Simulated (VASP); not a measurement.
# Zn16S15 (a cell with a defect) in VASP: electric field gradients with PBE

Aim: the electric field gradients of Zn16S15 (a cell with a defect) with PBE.

Program: VASP 6.6.1. These are calculated values, not measurements. Logs are shortened: lines on timing, memory, paths and dates and some standing lists are left out, and cuts for length are marked.

## 1. The cell of the first run

The cell holds a defect, 31 atoms: a = 7.622 Å, b = 7.622 Å, c = 12.468 Å, α = 90.00°, β = 90.00°, γ = 120.00°.

## 2. Electric field gradients, PBE

INCAR

```
SYSTEM = Zn16S15
  PREC = Accurate
  ENCUT = 520
  EDIFF = 1E-8
  ISMEAR = 1
  SIGMA = 0.01
  LREAL = Auto
  LASPH = .True.
  NELM = 100
  ALGO = Normal
  ISIF = 2
  LWAVE = .False.
  LCHARG = .False.
  GGA = PE
  LEFG = .True.
  NELECT = 280.0
  NBANDS = 162
  KPAR = 4
```

KPOINTS

```
Automatic mesh
0
Gamma
  3 3 2
  0 0 0
```

POSCAR

```
Zn16S15
1.0
    7.6220000000      0.0000000000      0.0000000000
   -3.8110000000      6.6008456276      0.0000000000
    0.0000000000      0.0000000000     12.4680000000
Zn S
16 15
Direct
    0.1666666666      0.3333333334      0.0000000000
    0.1666666666      0.3333333334      0.5000000000
    0.1666666666      0.8333333334      0.0000000000
    0.1666666666      0.8333333334      0.5000000000
    0.6666666666      0.3333333334      0.0000000000
    0.6666666666      0.3333333334      0.5000000000
    0.6666666666      0.8333333334      0.0000000000
    0.6666666666      0.8333333334      0.5000000000
    0.3333333334      0.1666666666      0.2500000000
    0.3333333334      0.1666666666      0.7500000000
    0.3333333334      0.6666666666      0.2500000000
    0.3333333334      0.6666666666      0.7500000000
    0.8333333334      0.1666666666      0.2500000000
    0.8333333334      0.1666666666      0.7500000000
    0.8333333334      0.6666666666      0.2500000000
    0.8333333334      0.6666666666      0.7500000000
    0.1666666666      0.3333333334      0.6925000000
    0.1666666666      0.8333333334      0.1925000000
    0.1666666666      0.8333333334      0.6925000000
    0.6666666666      0.3333333334      0.1925000000
    0.6666666666      0.3333333334      0.6925000000
    0.6666666666      0.8333333334      0.1925000000
    0.6666666666      0.8333333334      0.6925000000
    0.3333333334      0.1666666666      0.4425000000
    0.3333333334      0.1666666666      0.9425000000
    0.3333333334      0.6666666666      0.4425000000
    0.3333333334      0.6666666666      0.9425000000
    0.8333333334      0.1666666666      0.4425000000
    0.8333333334      0.1666666666      0.9425000000
    0.8333333334      0.6666666666      0.4425000000
    0.8333333334      0.6666666666      0.9425000000
```

Potentials or basis: VASP PAW PBE potentials, release 64 (Zn, S).

Run with:

```sh
> cat potpaw_PBE.64/Zn/POTCAR potpaw_PBE.64/S/POTCAR > POTCAR
> mpirun -np 4 vasp_std > vasp.out
```

OUTCAR:

```text
SYSTEM = Zn16S15
   PREC = Accurate
   ENCUT = 520
   EDIFF = 1E-8
   ISMEAR = 1
   LREAL = Auto
   LASPH = .True.
   NELM = 100
   ISIF = 2
   GGA = PE
   NELECT = 280.0

 ion  position               nearest neighbor table
   1  0.167  0.333  0.000-  27 2.31  29 2.31  25 2.31
   2  0.167  0.333  0.500-  26 2.31  28 2.31  24 2.31  17 2.40
   3  0.167  0.833  0.000-  25 2.31  31 2.31  27 2.31  18 2.40
   4  0.167  0.833  0.500-  24 2.31  30 2.31  26 2.31  19 2.40
   5  0.667  0.333  0.000-  31 2.31  25 2.31  29 2.31  20 2.40
   6  0.667  0.333  0.500-  30 2.31  24 2.31  28 2.31  21 2.40
   7  0.667  0.833  0.000-  29 2.31  27 2.31  31 2.31  22 2.40
   8  0.667  0.833  0.500-  28 2.31  26 2.31  30 2.31  23 2.40
   9  0.333  0.167  0.250-  18 2.31  20 2.31  24 2.40
  10  0.333  0.167  0.750-  19 2.31  21 2.31  17 2.31  25 2.40
  11  0.333  0.667  0.250-  22 2.31  18 2.31  26 2.40
  12  0.333  0.667  0.750-  17 2.31  23 2.31  19 2.31  27 2.40
  13  0.833  0.167  0.250-  22 2.31  20 2.31  28 2.40
  14  0.833  0.167  0.750-  23 2.31  17 2.31  21 2.31  29 2.40
  15  0.833  0.667  0.250-  20 2.31  18 2.31  22 2.31  30 2.40
  16  0.833  0.667  0.750-  21 2.31  19 2.31  23 2.31  31 2.40
  17  0.167  0.333  0.693-  12 2.31  14 2.31  10 2.31   2 2.40
  18  0.167  0.833  0.193-   9 2.31  15 2.31  11 2.31   3 2.40
  19  0.167  0.833  0.693-  10 2.31  16 2.31  12 2.31   4 2.40
[... 10 lines left out ...]
  30  0.833  0.667  0.443-   6 2.31   4 2.31   8 2.31  15 2.40
  31  0.833  0.667  0.943-   5 2.31   3 2.31   7 2.31  16 2.40

  LATTYP: Found a hexagonal cell.
 ALAT       =     7.6220000000
 C/A-ratio  =     1.6357911309

  Lattice vectors:

 A1 = (   7.6220000000,   0.0000000000,   0.0000000000)
 A2 = (  -3.8110000000,   6.6008456276,   0.0000000000)
 A3 = (   0.0000000000,   0.0000000000,  12.4680000000)

Analysis of symmetry for initial positions (statically):
=====================================================================
 Subroutine PRICEL returns:
 Original cell was already a primitive cell.

 Routine SETGRP: Setting up the symmetry group for a
 hexagonal supercell.

 Subroutine GETGRP returns: Found  6 space group operations
[... 1143 lines left out ...]
 [bands above 152 left out]

------------------------ aborting loop because EDIFF is reached ----------------------------------------

  FORCE on cell =-STRESS in cart. coord.  units (eV):
  Direction    XX          YY          ZZ          XY          YZ          ZX
  --------------------------------------------------------------------------------------
  -------------------------------------------------------------------------------------
  Total       -4.8928769     -4.8928769    -15.0897351      0.0000000      0.0000000     -0.0000000
  in kB      -12.4971089    -12.4971089    -38.5413465      0.0000000      0.0000000     -0.0000000
  external PRESSURE =     -21.1785214 kB  Pullay stress =       0.0000000 kB

 VOLUME and BASIS-vectors are now :
 -----------------------------------------------------------------------------
  energy-cutoff  :      520.00
  volume of cell :      627.29
      direct lattice vectors                 reciprocal lattice vectors
     7.622000000  0.000000000  0.000000000     0.131199160  0.075747871  0.000000000
    -3.811000000  6.600845628  0.000000000     0.000000000  0.151495741  0.000000000
     0.000000000  0.000000000 12.468000000     0.000000000  0.000000000  0.080205326

 POSITION                                       TOTAL-FORCE (eV/Angst)
 -----------------------------------------------------------------------------------
     -0.00000      2.20028      0.00000        -0.000000      0.000000     -1.125748
     -0.00000      2.20028      6.23400        -0.000000      0.000000      0.610228
     -1.90550      5.50070      0.00000        -0.111958     -0.064639      0.082786
     -1.90550      5.50070      6.23400        -0.196848     -0.113650      0.399681
      3.81100      2.20028      0.00000        -0.000000      0.129278      0.082786
      3.81100      2.20028      6.23400        -0.000000      0.227301      0.399681
[... 23 lines left out ...]
      3.81100      4.40056      5.51709        -0.000000      0.000000     -0.430585
      3.81100      4.40056     11.75109        -0.000000      0.000000     -0.228168
 -----------------------------------------------------------------------------------
    total drift:                                0.000002     -0.000006      0.035289

  FREE ENERGIE OF THE ION-ELECTRON SYSTEM (eV)
  ---------------------------------------------------
  free  energy   TOTEN  =      -106.3090609368 eV

  energy  without entropy=     -106.3091651671  energy(sigma->0) =     -106.30909568

 Electric field gradients (V/A^2)
---------------------------------------------------------------------
 ion       V_xx      V_yy      V_zz      V_xy      V_xz      V_yz
---------------------------------------------------------------------
   1     -63.579   -63.579   127.158    -0.001     0.000    -0.000
   2      -7.446    -7.446    14.892    -0.001     0.000    -0.000
   3     -13.720   -11.133    24.852    -2.242    -1.791    -1.034
   4      -9.613    -6.405    16.018    -2.780    -1.966    -1.135
   5      -9.838   -15.015    24.852    -0.001     0.000     2.068
   6      -4.799   -11.219    16.018    -0.001     0.000     2.270
[... 23 lines left out ...]
  30       1.345     1.344    -2.688    -0.000     0.000    -0.000
  31       4.188     4.187    -8.375    -0.000     0.000    -0.000
---------------------------------------------------------------------

 Electric field gradients after diagonalization (V/A^2)
 (convention: |V_zz| > |V_xx| > |V_yy|)
----------------------------------------------------------------------
 ion       V_xx      V_yy      V_zz     asymmetry (V_yy - V_xx)/ V_zz
----------------------------------------------------------------------
   1     -63.580   -63.578   127.158       0.000
   2      -7.447    -7.445    14.892       0.000
   3     -15.122    -9.838    24.959       0.212
   4     -11.407    -4.799    16.206       0.408
   5     -15.122    -9.838    24.959       0.212
   6     -11.407    -4.799    16.206       0.408
[... 23 lines left out ...]
  30       1.345     1.344    -2.688       0.000
  31       4.188     4.187    -8.375       0.000
----------------------------------------------------------------------

           NMR quadrupolar parameters

 Cq : quadrupolar parameter    Cq=e*Q*V_zz/h
 eta: asymmetry parameters     (V_yy - V_xx)/ V_zz
 Q  : nuclear electric quadrupole moment in mb (millibarn)
----------------------------------------------------------------------
 ion       Cq(MHz)       eta       Q (mb)
----------------------------------------------------------------------
   1       0.307       0.000       1.000
   2       0.036       0.000       1.000
   3       0.060       0.212       1.000
   4       0.039       0.408       1.000
   5       0.060       0.212       1.000
   6       0.039       0.408       1.000
[... 23 lines left out ...]
  30      -0.007       0.000       1.000
  31      -0.020       0.000       1.000
----------------------------------------------------------------------
```

Run time: 19 min. Hardware: 4 MPI ranks of Oxide Virtual Turin-like, shared host; peak memory 0.93 GiB.

What came out:

```yaml
Free_energy: -106.3091 eV
Largest_force: 1.398 eV/Å
Largest_electric_field_gradient_by_atom: Zn +127.2, +14.9, +25.0, +16.2, +111.8, +28.6, +8.8, +17.4 (each value once); S -5.7, +66.5, -1.5, +45.0, +39.4, -2.7, -8.4 (each value once) V/Å²
```

Forces on the atoms (eV/Å):
```
Zn   0.000  0.000 -1.126
Zn   0.000  0.000  0.610
Zn  -0.112 -0.065  0.083
Zn  -0.197 -0.114  0.400
Zn   0.000  0.129  0.083
Zn   0.000  0.227  0.400
Zn   0.112 -0.065  0.083
Zn   0.197 -0.114  0.400
Zn   0.885 -0.511  0.954
Zn  -0.072  0.042  0.060
Zn   0.000  1.022  0.954
Zn   0.000 -0.083  0.060
Zn  -0.885 -0.511  0.954
Zn   0.072  0.042  0.060
Zn   0.000  0.000  0.644
Zn   0.000  0.000  0.295
S    0.000  0.000 -0.333
S   -0.202 -0.116 -0.513
S    0.069  0.040 -0.324
S    0.000  0.233 -0.513
S    0.000 -0.080 -0.324
S    0.202 -0.116 -0.513
S   -0.069  0.040 -0.324
S   -0.302  0.175 -0.803
S   -0.173  0.100  0.332
S    0.000 -0.349 -0.803
S    0.000 -0.200  0.332
S    0.302  0.175 -0.803
S    0.173  0.100  0.332
S    0.000  0.000 -0.431
S    0.000  0.000 -0.228
```

Levels at points of the mesh, in eV from the Fermi level:
| k point | band 138 | band 139 | band 140 | band 141 | band 142 | band 143 |
| --- | --- | --- | --- | --- | --- | --- |
| (0.00, 0.00, 0.00) | -0.44 | -0.25 | 0.01 | 0.01 | 2.43 | 2.63 |
| (0.00, 0.00, 0.50) | -0.37 | -0.13 | -0.01 | -0.01 | 2.19 | 3.12 |

Electric field gradients, principal values (V/Å²):
```csv
atom,least,middle,greatest (by size)
1 Zn,-63.578,-63.580,127.158
2 Zn,-7.445,-7.447,14.892
3 Zn,-9.838,-15.122,24.959
4 Zn,-4.799,-11.407,16.206
5 Zn,-9.838,-15.122,24.959
6 Zn,-4.799,-11.407,16.206
7 Zn,-9.839,-15.120,24.959
8 Zn,-4.801,-11.406,16.206
9 Zn,-49.787,-61.991,111.778
10 Zn,-13.623,-14.985,28.609
11 Zn,-49.787,-61.990,111.777
12 Zn,-13.622,-14.987,28.609
13 Zn,-49.787,-61.990,111.777
14 Zn,-13.622,-14.987,28.609
15 Zn,-4.412,-4.414,8.825
16 Zn,-8.711,-8.713,17.424
17 S,2.846,2.847,-5.693
18 S,-22.281,-44.241,66.522
19 S,0.177,1.335,-1.512
20 S,-22.281,-44.241,66.522
21 S,0.177,1.335,-1.512
22 S,-22.280,-44.241,66.521
23 S,0.176,1.335,-1.511
24 S,-21.594,-23.367,44.962
25 S,-16.980,-22.370,39.350
26 S,-21.595,-23.366,44.961
27 S,-16.980,-22.370,39.350
28 S,-21.595,-23.366,44.961
29 S,-16.980,-22.370,39.350
30 S,1.344,1.345,-2.688
31 S,4.187,4.188,-8.375
```

Caveat: the cell carries a net charge on a neutralising background, which shifts energy and pressure; the cell is charged against a uniform background, so pressure and absolute levels hang on convention; without QUAD_EFG the Cq values of the log hold for a quadrupole moment of 1 mb, not for the nuclei.
